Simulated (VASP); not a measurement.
# Pd (Fm-3m) in VASP: a series of runs

Runs on Pd. Level: PBE+D3(BJ). Tasks: single point, relaxation of cell and atoms.

All numbers are computed with VASP 6.6.1; they aren't measurements. Logs are shortened: lines on timing, memory, paths and dates and some standing lists are left out, and cuts for length are marked.

**1. The cell of the first run**

Symmetry: Fm-3m, No. 225, cubic system. Conventional cell: a = 3.889 Å, b = 3.889 Å, c = 3.889 Å, α = 90.00°, β = 90.00°, γ = 90.00°. Pd (site symmetry m-3m) has 12 Pd at 2.75 Å within 3.6 Å.

**2. Single point, PBE+D3(BJ)**

The input, INCAR:

```
SYSTEM = Pd
  PREC = Accurate
  ENCUT = 500
  EDIFF = 1E-6
  ISMEAR = 0
  SIGMA = 0.1
  LREAL = .FALSE.
  LASPH = .TRUE.
  NELM = 120
  ALGO = Normal
  ISIF = 2
  LWAVE = .FALSE.
  LCHARG = .FALSE.
  GGA = PE
  IVDW = 12
  NBANDS = 11
  GGA_COMPAT = .FALSE.
```

The input, KPOINTS:

```
Automatic mesh
0
G
  18 18 18
  0 0 0
```

The input, POSCAR:

```
Pd
1.0
    0.0000000000      1.9446975512      1.9446975512
    1.9446975512      0.0000000000      1.9446975512
    1.9446975512      1.9446975512      0.0000000000
Pd
1
Direct
    0.0000000000      0.0000000000      0.0000000000
```

Potentials or basis: VASP PAW PBE potentials, release 64 (Pd).

The run is started by

```bash
$ cat potpaw_PBE.64/Pd/POTCAR > POTCAR
$ mpirun -np 1 vasp_std > vasp.out
```

OUTCAR:

```text
SYSTEM = Pd
   PREC = Accurate
   ENCUT = 500
   EDIFF = 1E-6
   ISMEAR = 0
   LREAL = .FALSE.
   LASPH = .TRUE.
   NELM = 120
   ISIF = 2
   GGA = PE
   IVDW = 12
 IVDW          = 12

 ion  position               nearest neighbor table
   1  0.000  0.000  0.000-

  LATTYP: Found a face centered cubic cell.
 ALAT       =     3.8893951024

  Lattice vectors:

 A1 = (   0.0000000000,   1.9446975512,   1.9446975512)
 A2 = (   1.9446975512,   0.0000000000,   1.9446975512)
 A3 = (   1.9446975512,   1.9446975512,   0.0000000000)

Analysis of symmetry for initial positions (statically):
=====================================================================
 Subroutine PRICEL returns:
 Original cell was already a primitive cell.

 Routine SETGRP: Setting up the symmetry group for a
 face centered cubic supercell.

 Subroutine GETGRP returns: Found 48 space group operations
 (whereof 48 operations were pure point group operations)
 out of a pool of 48 trial point group operations.

The static configuration has the point symmetry O_h .

Analysis of symmetry for dynamics (positions and initial velocities):
=====================================================================
 Subroutine PRICEL returns:
 Original cell was already a primitive cell.

 Routine SETGRP: Setting up the symmetry group for a
 face centered cubic supercell.

 Subroutine GETGRP returns: Found 48 space group operations
 (whereof 48 operations were pure point group operations)
 out of a pool of 48 trial point group operations.

The dynamic configuration has the point symmetry O_h .

 Subroutine INISYM returns: Found 48 space group operations
 (whereof 48 operations are pure point group operations),
 and found     1 'primitive' translations

----------------------------------------------------------------------------------------

                                     Primitive cell

  volume of cell :      14.7091

  direct lattice vectors                    reciprocal lattice vectors
     0.000000000  1.944697551  1.944697551    -0.257109389  0.257109389  0.257109389
     1.944697551  0.000000000  1.944697551     0.257109389 -0.257109389  0.257109389
     1.944697551  1.944697551  0.000000000     0.257109389  0.257109389 -0.257109389

  length of vectors
     2.750217652  2.750217652  2.750217652     0.445326526  0.445326526  0.445326526

  position of ions in fractional coordinates (direct lattice)
     0.000000000  0.000000000  0.000000000

  ion indices of the primitive-cell ions
   primitive index   ion index
                 1           1

----------------------------------------------------------------------------------------

[... 80 lines left out ...]
   NELECT =      10.0000    total number of electrons
   NUPDOWN=      -1.0000    fix difference up-down
   EMIN   =  10.00;   EMAX   =-10.00  energy-range for DOS
   EFERMI =   0.00;   METHOD = LEGACY
   ISMEAR =     0;   SIGMA  =   0.10  broadening in eV -4-tet -1-fermi 0-gaus
   EFERMI_NEDOS =   21; number of points for ismear=-14 and -15
   IALGO  =     38    algorithm
   IMIX   =      4    mixing-type and parameters
     AMIX     =   0.40;   BMIX     =  1.00
     AMIX_MAG =   1.60;   BMIX_MAG =  1.00
  volume/ion in A,a.u.               =      14.71        99.26
  Fermi-wavevector in a.u.,A,eV,Ry     =   1.439504  2.720267 28.193594  2.072171
  Thomas-Fermi vector in A             =   2.558352
   LORBIT       =      0    0 simple, 1 ext, 2 COOP (PROOUT), +10 PAW based schemes
   GGA     = PE    functional components
   LHFCALC =     F    Hartree Fock is set to
   AEXX    =    0.0000 exact exchange contribution
   IVDW    =    12    specifies the selected vdW correction
   LEPSILON=     F    determine dielectric tensor
   LRPA    =     F    only Hartree local field effects (RPA)
 non-spin polarized calculation
 Gauss-broadening in eV      SIGMA  =   0.10
  energy-cutoff  :      500.00
  volume of cell :       14.71
 maximum number of plane-waves:       388
   NGX =  9   NGY =  9   NGZ =  9

 number of electron      10.0000000 magnetization

 Free energy of the ion-electron system (eV)
  ---------------------------------------------------
  ext. energy  EPLUGINS =         0.00000000
  ---------------------------------------------------
  free energy    TOTEN  =        -5.21295926 eV

  energy without entropy =       -5.20133921  energy(sigma->0) =       -5.20714923

 E-fermi :   9.8273     XC(G=0): -13.2026

 val. band max:        9.8272297095   @ k =  -0.4444   0.3889   0.1111
 cond. band min:       9.8343358903   @ k =   0.5000   0.4444   0.0000
 fundamental gap:      0.0071061808
 Fermi energy:         9.8272761267

 k-point     1 :       0.0000    0.0000    0.0000
  band No.  band energies     occupation
      1       2.6690      2.00000
      2       6.9776      2.00000
      3       6.9776      2.00000
      4       6.9776      2.00000
      5       8.5958      2.00000
      6       8.5958      2.00000
      7      27.0242      0.00000
      8      31.8184      0.00000
      9      31.8184      0.00000
     10      31.8184      0.00000
     11      36.0454      0.00000
[... 309 lines left out ...]
 k-point    24 :      -0.2222    0.0556    0.0000
  band No.  band energies     occupation
      1       4.3823      2.00000
      2       6.7571      2.00000
      3       7.3037      2.00000
      4       7.3375      2.00000
      5       8.4755      2.00000
      6       9.0044      2.00000
      7      24.7861      0.00000
      8      28.0850      0.00000
      9      32.0753      0.00000
     10      34.4439      0.00000
     11      34.8389      0.00000

 [... further k-points ...]

------------------------ aborting loop because EDIFF is reached ----------------------------------------

 Edisp (eV)   -0.67004

 E8    (eV) :    -0.2962

  FORCE on cell =-STRESS in cart. coord.  units (eV):
  Direction    XX          YY          ZZ          XY          YZ          ZX
  --------------------------------------------------------------------------------------
  -------------------------------------------------------------------------------------
  Total      -0.02557    -0.02557    -0.02557     0.00000     0.00000     0.00000
  in kB      -2.78545    -2.78545    -2.78545     0.00000     0.00000     0.00000
  external pressure =       -2.79 kB  Pullay stress =        0.00 kB

 VOLUME and BASIS-vectors are now :
 -----------------------------------------------------------------------------
  energy-cutoff  :      500.00
  volume of cell :       14.71
      direct lattice vectors                 reciprocal lattice vectors
     0.000000000  1.944697551  1.944697551    -0.257109389  0.257109389  0.257109389
     1.944697551  0.000000000  1.944697551     0.257109389 -0.257109389  0.257109389
     1.944697551  1.944697551  0.000000000     0.257109389  0.257109389 -0.257109389

 POSITION                                       TOTAL-FORCE (eV/Angst)
 -----------------------------------------------------------------------------------
      0.00000      0.00000      0.00000        -0.000000      0.000000     -0.000000
 -----------------------------------------------------------------------------------
    total drift:                                0.000000      0.000000     -0.000000

  FREE ENERGIE OF THE ION-ELECTRON SYSTEM (eV)
  ---------------------------------------------------
  free  energy   TOTEN  =        -5.8829967250 eV

  energy  without entropy=       -5.8713766759  energy(sigma->0) =       -5.87718670
```

OSZICAR:

```text
N       E                     dE             d eps       ncg     rms          rms(c)
DAV:   1     0.409819594754E+02    0.40982E+02   -0.50084E+03  4330   0.824E+02
DAV:   2    -0.494140289308E+01   -0.45923E+02   -0.44354E+02  4820   0.179E+02
DAV:   3    -0.548992664721E+01   -0.54852E+00   -0.54524E+00  5135   0.208E+01
DAV:   4    -0.549247820173E+01   -0.25516E-02   -0.25510E-02  5178   0.148E+00
DAV:   5    -0.549250684236E+01   -0.28641E-04   -0.28640E-04  5700   0.142E-01    0.782E+00
DAV:   6    -0.522699134811E+01    0.26552E+00   -0.10676E+00  5262   0.843E+00    0.384E+00
DAV:   7    -0.521665854390E+01    0.10333E-01   -0.25165E-02  5697   0.104E+00    0.197E+00
DAV:   8    -0.521297755908E+01    0.36810E-02   -0.13891E-03  5321   0.328E-01    0.890E-02
DAV:   9    -0.521295531129E+01    0.22248E-04   -0.14825E-04  5469   0.103E-01    0.261E-02
DAV:  10    -0.521295998887E+01   -0.46776E-05   -0.90328E-06  5348   0.267E-02    0.825E-03
DAV:  11    -0.521295925712E+01    0.73175E-06   -0.10007E-07  3609   0.338E-03
   1 F= -.58829967E+01 E0= -.58771867E+01  d E =-.116200E-01
```

Run time: 22 s. Hardware: 1 thread of Intel Xeon 8481C, shared host; peak memory 0.16 GiB.

Results:

| Property | Result |
| --- | --- |
| Free energy | -5.8830 eV |
| Pressure | -0.3 GPa |
| Band gap on the k mesh | zero (bands 5 and 6 overlap by 1.59 eV) |
| Dispersion energy per atom | -0.670 eV |

**3. Relaxation of cell and atoms, PBE+D3(BJ)**

This run uses another cell than the first one, of 14.60 Å³/atom.

The input, INCAR:

```
SYSTEM = Pd
PREC = Accurate
ENCUT = 500
EDIFF = 1E-7
ISMEAR = 0
SIGMA = 0.1
LREAL = .False.
LASPH = .True.
NELM = 120
ALGO = Normal
ISIF = 3
LWAVE = .False.
LCHARG = .False.
GGA = PE
IVDW = 12
IBRION = 2
NSW = 100
EDIFFG = -0.002
GGA_COMPAT = .False.
NELMIN = 4
```

The input, KPOINTS:

```
regular mesh
0
Gamma
  18 18 18
  0 0 0
```

The input, POSCAR:

```
Pd
1.0
    0.0000000000      1.9400000000      1.9400000000
    1.9400000000      0.0000000000      1.9400000000
    1.9400000000      1.9400000000      0.0000000000
Pd
1
Direct
    0.0000000000      0.0000000000      0.0000000000
```

Potentials or basis: VASP PAW PBE potentials, release 64 (Pd).

The run is started by

```bash
$ cat potpaw_PBE.64/Pd/POTCAR > POTCAR
$ mpirun -np 1 vasp_std > vasp.out
```

OUTCAR:

```text
SYSTEM = Pd
   PREC = Accurate
   ENCUT = 500
   EDIFF = 1E-7
   ISMEAR = 0
   LREAL = .False.
   LASPH = .True.
   NELM = 120
   ISIF = 3
   GGA = PE
   IVDW = 12
   IBRION = 2
   NSW = 100
   EDIFFG = -0.002
   NELMIN = 4
 IVDW          = 12

 ion  position               nearest neighbor table
   1  0.000  0.000  0.000-

  LATTYP: Found a face centered cubic cell.
 ALAT       =     3.8800000000

  Lattice vectors:

 A1 = (   0.0000000000,   1.9400000000,   1.9400000000)
 A2 = (   1.9400000000,   0.0000000000,   1.9400000000)
 A3 = (   1.9400000000,   1.9400000000,   0.0000000000)

Analysis of symmetry for initial positions (statically):
=====================================================================
 Subroutine PRICEL returns:
 Original cell was already a primitive cell.

 Routine SETGRP: Setting up the symmetry group for a
 face centered cubic supercell.

 Subroutine GETGRP returns: Found 48 space group operations
 (whereof 48 operations were pure point group operations)
 out of a pool of 48 trial point group operations.

The static configuration has the point symmetry O_h .

Analysis of symmetry for dynamics (positions and initial velocities):
=====================================================================
 Subroutine PRICEL returns:
 Original cell was already a primitive cell.

[... 145 lines left out ...]

 number of electron      10.0000001 magnetization

 Free energy of the ion-electron system (eV)
  ---------------------------------------------------
  ext. energy  EPLUGINS =         0.00000000
  ---------------------------------------------------
  free energy    TOTEN  =        -5.20756581 eV

  energy without entropy =       -5.19605480  energy(sigma->0) =       -5.20181030

------------------------ aborting loop because EDIFF is reached ----------------------------------------

 Edisp (eV)   -0.67512

 E8    (eV) :    -0.2985
[... 69 lines left out ...]
--------------------------------------- Ionic step        3  -------------------------------------------

 number of electron      10.0000000 magnetization

 Free energy of the ion-electron system (eV)
  ---------------------------------------------------
  ext. energy  EPLUGINS =         0.00000000
  ---------------------------------------------------
  free energy    TOTEN  =        -5.21188230 eV

  energy without entropy =       -5.20028508  energy(sigma->0) =       -5.20608369

 E-fermi :   9.8532     XC(G=0): -13.2121

 val. band max:        9.8521312157   @ k =   0.4444   0.1667   0.0000
 cond. band min:       9.8531890223   @ k =  -0.4444   0.3889   0.1111
 fundamental gap:      0.0010578065
 Fermi energy:         9.8531828371

 k-point     1 :       0.0000    0.0000    0.0000
  band No.  band energies     occupation
      1       2.6830      2.00000
      2       6.9965      2.00000
      3       6.9965      2.00000
      4       6.9965      2.00000
      5       8.6187      2.00000
      6       8.6187      2.00000
      7      27.0506      0.00000
      8      31.8536      0.00000
      9      31.8536      0.00000
[... 265 lines left out ...]
 k-point    24 :      -0.2222    0.0556    0.0000
  band No.  band energies     occupation
      1       4.3978      2.00000
      2       6.7754      2.00000
      3       7.3232      2.00000
      4       7.3572      2.00000
      5       8.4979      2.00000
      6       9.0281      2.00000
      7      24.8246      0.00000
      8      28.1162      0.00000
      9      32.1195      0.00000

 [... further k-points ...]

------------------------ aborting loop because EDIFF is reached ----------------------------------------

 Edisp (eV)   -0.67110

 E8    (eV) :    -0.2966
[... 24 lines left out ...]
  FREE ENERGIE OF THE ION-ELECTRON SYSTEM (eV)
  ---------------------------------------------------
  free  energy   TOTEN  =        -5.8829811281 eV

  energy  without entropy=       -5.8713839170  energy(sigma->0) =       -5.87718252

 reached required accuracy - stopping structural energy minimisation
```

OSZICAR:

```text
N       E                     dE             d eps       ncg     rms          rms(c)
DAV:   1     0.369940626455E+02    0.36994E+02   -0.51578E+03  3542   0.100E+03
DAV:   2    -0.514996543007E+01   -0.42144E+02   -0.41085E+02  3746   0.189E+02
DAV:   3    -0.548687383602E+01   -0.33691E+00   -0.33338E+00  4128   0.198E+01
[... 21 lines left out ...]
DAV:   2    -0.521190823411E+01    0.10660E-01   -0.52780E-02  3540   0.212E+00    0.168E-01
DAV:   3    -0.521185721182E+01    0.51022E-04   -0.36095E-04  4012   0.147E-01    0.102E-01
DAV:   4    -0.521188226578E+01   -0.25054E-04   -0.12423E-04  3907   0.964E-02    0.790E-03
DAV:   5    -0.521188218217E+01    0.83609E-07   -0.10083E-06  3789   0.983E-03    0.392E-03
DAV:   6    -0.521188230085E+01   -0.11869E-06   -0.13556E-07  3999   0.386E-03    0.185E-04
DAV:   7    -0.521188229592E+01    0.49304E-08   -0.16423E-09  1812   0.424E-04
   3 F= -.58829811E+01 E0= -.58771825E+01  d E =-.294180E-03
```

CONTCAR:

```text
Pd
   1.00000000000000
     0.0000000000000000    1.9437128816627063    1.9437128816627063
     1.9437128816627063   -0.0000000000000000    1.9437128816627063
     1.9437128816627063    1.9437128816627063   -0.0000000000000000
  Pd
     1
Direct
     0.0000000000000000    0.0000000000000000    0.0000000000000000

  0.00000000E+00  0.00000000E+00  0.00000000E+00
```

Wall time 53 s (1 thread of Intel Xeon 8481C, shared host); peak memory 0.16 GiB.

Results:

| Property | Result |
| --- | --- |
| Free energy | -5.8830 eV |
| Relaxed volume | 14.69 Å³/atom |
| Relaxed cell | a = 2.749 Å, b = 2.749 Å, c = 2.749 Å, α = 60.00°, β = 60.00°, γ = 60.00° |
| Space group after relaxing (to 0.1 Å) | Fm-3m (No. 225) |
| Energy gained by relaxing | 0.3 meV/atom |
| Ionic steps | 3 |
| Pressure after relaxing | 0.0 GPa |
| Band gap on the k mesh | zero (bands 5 and 6 overlap by 1.60 eV) |
| Dispersion energy per atom | -0.671 eV |

The path:
```tsv
step	energy change (eV)	largest force (eV/Å)	pressure (GPa)	volume (Å³)
1	0.0000	0.0000	1.14	14.60
2	0.0005	0.0000	-1.73	14.82
3	-0.0003	0.0000	0.02	14.69
```

Final structure:
```cif
data_structure
_symmetry_space_group_name_H-M 'P 1'
_symmetry_Int_Tables_number 1
_cell_length_a 2.7488
_cell_length_b 2.7488
_cell_length_c 2.7488
_cell_angle_alpha 60.000
_cell_angle_beta 60.000
_cell_angle_gamma 60.000
_cell_volume 14.69
loop_
_atom_site_label
_atom_site_type_symbol
_atom_site_fract_x
_atom_site_fract_y
_atom_site_fract_z
_atom_site_occupancy
Pd1 Pd 0.00000 0.00000 0.00000 1
```
